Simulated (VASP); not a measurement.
# InSb (F-43m) in VASP: elastic constants with PBE

Aim: the elastic constants of InSb with PBE.

Everything below comes from runs of VASP 6.6.1. Logs are shortened: lines on timing, memory, paths and dates and some standing lists are left out, and cuts for length are marked.

### 1 The cell of the first run

Symmetry: F-43m, No. 216, cubic system. Conventional cell: a = 5.842 Å, b = 5.842 Å, c = 5.842 Å, α = 90.00°, β = 90.00°, γ = 90.00°. Within 3.3 Å of In (site symmetry -43m) lie 4 Sb at 2.53 Å. Within 3.3 Å of Sb (site symmetry -43m) lie 4 In at 2.53 Å.

### 2 Elastic constants, PBE

Input file INCAR:

```
PREC = Accurate
ENCUT = 600
EDIFF = 1E-8
ISMEAR = 0
SIGMA = 0.01
LREAL = F
LASPH = T
NELM = 80
ALGO = Normal
ISIF = 3
LWAVE = F
LCHARG = T
GGA = PE
IBRION = 6
NFREE = 2
POTIM = 0.015
NSW = 1
```

Input file KPOINTS:

```
Automatic mesh
0
Gamma
  12 12 12
```

Input file POSCAR:

```
InSb
1.0
    0.0000000000      2.9211815904      2.9211815904
    2.9211815904      0.0000000000      2.9211815904
    2.9211815904      2.9211815904      0.0000000000
In Sb
1 1
Direct
    0.0000000000      0.0000000000      0.0000000000
    0.7500000000      0.7500000000      0.7500000000
```

Potentials or basis: VASP PAW PBE potentials, release 64 (In_d, Sb).

On the command line:

```console
$ cat potpaw_PBE.64/In_d/POTCAR potpaw_PBE.64/Sb/POTCAR > POTCAR
$ mpirun -np 1 vasp_std > vasp.out
```

OUTCAR:

```text
PREC = Accurate
   ENCUT = 600
   EDIFF = 1E-8
   ISMEAR = 0
   LREAL = F
   LASPH = T
   NELM = 80
   ISIF = 3
   GGA = PE
   IBRION = 6
   NFREE = 2
   POTIM = 0.015
   NSW = 1

 ion  position               nearest neighbor table
   1  0.000  0.000  0.000-   2 2.53   2 2.53   2 2.53   2 2.53
   2  0.750  0.750  0.750-   1 2.53   1 2.53   1 2.53   1 2.53

  LATTYP: Found a face centered cubic cell.
 ALAT       =     5.8423631808

  Lattice vectors:

 A1 = (   0.0000000000,   2.9211815904,   2.9211815904)
 A2 = (   2.9211815904,   0.0000000000,   2.9211815904)
 A3 = (   2.9211815904,   2.9211815904,   0.0000000000)

Analysis of symmetry for initial positions (statically):
=====================================================================
 Subroutine PRICEL returns:
 Original cell was already a primitive cell.

 Routine SETGRP: Setting up the symmetry group for a
 face centered cubic supercell.

 Subroutine GETGRP returns: Found 24 space group operations
 (whereof 24 operations were pure point group operations)
 out of a pool of 48 trial point group operations.

The static configuration has the point symmetry T_d .

Analysis of symmetry for dynamics (positions and initial velocities):
=====================================================================
 Subroutine PRICEL returns:
 Original cell was already a primitive cell.

 Routine SETGRP: Setting up the symmetry group for a
 face centered cubic supercell.

 Subroutine GETGRP returns: Found 24 space group operations
 (whereof 24 operations were pure point group operations)
 out of a pool of 48 trial point group operations.

The dynamic configuration has the point symmetry T_d .

 Subroutine INISYM returns: Found 24 space group operations
 (whereof 24 operations are pure point group operations),
 and found     1 'primitive' translations

----------------------------------------------------------------------------------------

[... 719 lines left out ...]
      9       7.0561      2.00000
     10      11.1308      0.00000
     11      12.9233      0.00000
     12      13.7301      0.00000
     13      16.2366      0.00000

 [... further k-points ...]

------------------------ aborting loop because EDIFF is reached ----------------------------------------

  FORCE on cell =-STRESS in cart. coord.  units (eV):
  Direction    XX          YY          ZZ          XY          YZ          ZX
  --------------------------------------------------------------------------------------
  -------------------------------------------------------------------------------------
  Total       10.8686309     10.8755532     10.8755532      0.0000000     -0.3803215      0.0000000
  in kB      349.2848605    349.5073233    349.5073233      0.0000000    -12.2223807      0.0000000
  external PRESSURE =     349.4331691 kB  Pullay stress =       0.0000000 kB
[... 17 lines left out ...]
  FREE ENERGIE OF THE ION-ELECTRON SYSTEM (eV)
  ---------------------------------------------------
  free  energy   TOTEN  =        -5.1941857084 eV

  energy  without entropy=       -5.1941857084  energy(sigma->0) =       -5.19418571

 INTERNAL STRAIN TENSORS FROM STRAINED CELLS
 ============================================

 INTERNAL STRAIN TENSOR FOR ION    1 for displacements in x,y,z  (eV/Angst):
          X           Y           Z          XY          YZ          ZX
  --------------------------------------------------------------------------------
  x     0.00000    -0.00000    -0.00000     0.00000   -25.33730    -0.00000
  y    -0.00000    -0.00000    -0.00000     0.00000     0.00000   -25.33735
  z    -0.00000    -0.00000    -0.00000   -25.33751     0.00000     0.00000

 INTERNAL STRAIN TENSORS FROM DISPLACED ATOMS
 ============================================

 INTERNAL STRAIN TENSOR FOR ION    1 for displacements in x,y,z  (eV/Angst):
          X           Y           Z          XY          YZ          ZX
  --------------------------------------------------------------------------------
  x    -0.00000     0.00000     0.00000     0.00000   -25.35920     0.00000
  y    -0.00000    -0.00000    -0.00000     0.00000     0.00000   -25.35920
  z     0.00000     0.00000    -0.00000   -25.35920     0.00000     0.00000

 INTERNAL STRAIN TENSOR FOR ION    2 for displacements in x,y,z  (eV/Angst):
          X           Y           Z          XY          YZ          ZX
  --------------------------------------------------------------------------------
  x     0.00000     0.00000     0.00000     0.00000    25.35460     0.00000
  y     0.00000    -0.00000     0.00000     0.00000     0.00000    25.35460
  z     0.00000     0.00000     0.00000    25.35460     0.00000     0.00000

 Eigenvectors and eigenvalues of the dynamical matrix
 ----------------------------------------------------

   1 f  =    7.973600 THz    50.099609 2PiTHz  265.970682 cm-1    32.976147 meV
             X         Y         Z           dx          dy          dz
      0.000000  0.000000  0.000000     0.000000    0.717333    0.000000
      4.381772  4.381772  4.381772     0.000000   -0.696731    0.000000
[... 21 lines left out ...]
   6 f/i=    0.000643 THz     0.004040 2PiTHz    0.021446 cm-1     0.002659 meV
             X         Y         Z           dx          dy          dz
      0.000000  0.000000  0.000000     0.000000    0.000000   -0.696731
      4.381772  4.381772  4.381772     0.000000    0.000000   -0.717333

--------------------------------------------------------------------------------------------------------

 ELASTIC MODULI CONTR FROM IONIC RELAXATION (kBar)
 Direction    XX          YY          ZZ          XY          YZ          ZX
 --------------------------------------------------------------------------------
 XX          -0.0000      0.0000      0.0000      0.0000     -0.0000     -0.0000
 YY           0.0000     -0.0000      0.0000      0.0000      0.0000      0.0000
 ZZ           0.0000      0.0000     -0.0000     -0.0000      0.0000     -0.0000
 XY           0.0000      0.0000     -0.0000  -1344.1907      0.0000      0.0000
 YZ          -0.0000      0.0000      0.0000      0.0000  -1344.1907      0.0000
 ZX          -0.0000      0.0000     -0.0000      0.0000      0.0000  -1344.1907
 --------------------------------------------------------------------------------

 TOTAL ELASTIC MODULI (kBar)
 Direction    XX          YY          ZZ          XY          YZ          ZX
 --------------------------------------------------------------------------------
 XX        1382.2935   1383.5123   1383.5123     -0.0000     -0.0000     -0.0000
 YY        1383.5123   1382.2935   1383.5123     -0.0000      0.0000      0.0000
 ZZ        1383.5123   1383.5123   1382.2935     -0.0000     -0.0000      0.0000
 XY          -0.0000     -0.0000     -0.0000     28.4589     -0.0000      0.0000
 YZ          -0.0000      0.0000     -0.0000     -0.0000     28.4589     -0.0000
 ZX          -0.0000      0.0000      0.0000      0.0000     -0.0000     28.4589
 --------------------------------------------------------------------------------
```

stdout:

```text
POSCAR found type information on POSCAR InSb
 POSCAR found :  2 types and       2 ions
 scaLAPACK will be used
 LDA part: xc-table for (Slater+PW92), standard interpolation
 POSCAR, INCAR and KPOINTS ok, starting setup
 FFT: planning ... GRIDC
 FFT: planning ... GRID_SOFT
 FFT: planning ... GRID
 WAVECAR not read
 entering main loop
 Found     2 degrees of freedom:
 Adding 6 more for cell shape distortion
 Finite differences POTIM= 0.01500 DOF=   8
 bond charge predicted
 Finite differences progress:
 bond charge predicted
 Finite differences progress:
 bond charge predicted
 Finite differences progress:
 bond charge predicted
 Finite differences progress:
 bond charge predicted
 Finite differences progress:
 bond charge predicted
 Finite differences progress:
 bond charge predicted
 Finite differences progress:
 bond charge predicted
 Finite differences progress:
 bond charge predicted
 Finite differences progress:
 bond charge predicted
 Finite differences progress:
 bond charge predicted
 Finite differences progress:
 bond charge predicted
 Finite differences progress:
 bond charge predicted
 Finite differences progress:
 bond charge predicted
 Finite differences progress:
 bond charge predicted
 Finite differences progress:
 bond charge predicted
 Finite differences progress:
```

Wall time 24 min (1 thread of Intel Xeon 6975P-C (Granite Rapids), shared host); peak memory 0.74 GiB.

What came out:

```
Elastic constants C11, C12, C44                         : 173, 173, 3 GPa
Voigt bulk modulus                                      : 173 GPa
Highest phonon frequency at Γ, LO-TO splitting left out : 266 cm⁻¹
```

Phonon frequencies in cm⁻¹ (negative: imaginary):
```tsv
q point	frequencies
(0.000, 0.000, 0.000)	0 0 0 266 266 266
```

Elastic tensor in Voigt notation (GPa, in the Cartesian axes of the cell as first typed):
```
173 173 173   0   0   0
173 173 173   0   0   0
173 173 173   0   0   0
  0   0   0   3   0   0
  0   0   0   0   3   0
  0   0   0   0   0   3
```

Clamped-ion elastic tensor (GPa):
```
173 173 173   0   0   0
173 173 173   0   0   0
173 173 173   0   0   0
  0   0   0 137   0   0
  0   0   0   0 137   0
  0   0   0   0   0 137
```

On the elastic constants: the cell is under a pressure of 34.9 GPa, the mean of the first three numbers on OUTCAR's first "in kB" line. That line isn't among those quoted here. By convention, VASP's IBRION = 6 tables give the curvature of the energy in logarithmic strain, while the moduli and stability follow from the slopes of stress against strain. In a stressed cell the two differ by the pressure in the nine constants of the upper-left block (C11, C12, …, C33). So 34.9 GPa was added to those nine, and the others, such as C44, are unchanged. That makes C11 173 GPa in place of 138, and the Voigt bulk modulus 173 GPa in place of 138. The table in the OUTCAR excerpt is as VASP printed it.

Caveat: the cell is under stress, which shifts elastic constants; the elastic tensor has a negative eigenvalue, so either the cell is unstable as it stands or the mesh is too thin; spin-orbit coupling is left out, which moves the levels of the heavy elements.
